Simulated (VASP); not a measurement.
A run of VASP 6.6.1:

Contents of INCAR:

```
PREC = Accurate
ENCUT = 600
EDIFF = 1E-8
ISMEAR = -1
SIGMA = 0.05
LREAL = False
LASPH = True
NELM = 120
ALGO = Normal
ISIF = 2
LWAVE = False
LCHARG = True
GGA = PS
NBANDS = 28
IBRION = 8
NSW = 1
GGA_COMPAT = False
```

File KPOINTS:

```
regular mesh
0
Gamma
  7 7 6
```

Contents of POSCAR:

```
PbO
1.0
    3.9900000000      0.0000000000      0.0000000000
    0.0000000000      3.9900000000      0.0000000000
    0.0000000000      0.0000000000      5.0100000000
Pb O
2 2
Direct
    0.5000000000      0.0000000000      0.7600000000
    0.0000000000      0.5000000000      0.2400000000
    0.5000000000      0.5000000000      0.0000000000
    0.0000000000      0.0000000000      0.0000000000
```

Potentials or basis: VASP PAW PBE potentials, release 64 (Pb_d, O).

Run with:

```console
$ cat potpaw_PBE.64/Pb_d/POTCAR potpaw_PBE.64/O/POTCAR > POTCAR
$ mpirun -np 1 vasp_std > vasp.out
```

Hardware: 1 thread of Oxide Virtual Turin-like Processor (shared host).

How long does it take, and how much memory?

Run time: 13 min on 1 thread of Oxide Virtual Turin-like Processor, on a shared host, peak memory 0.55 GiB. Counts: scf iterations 79, k points 40.
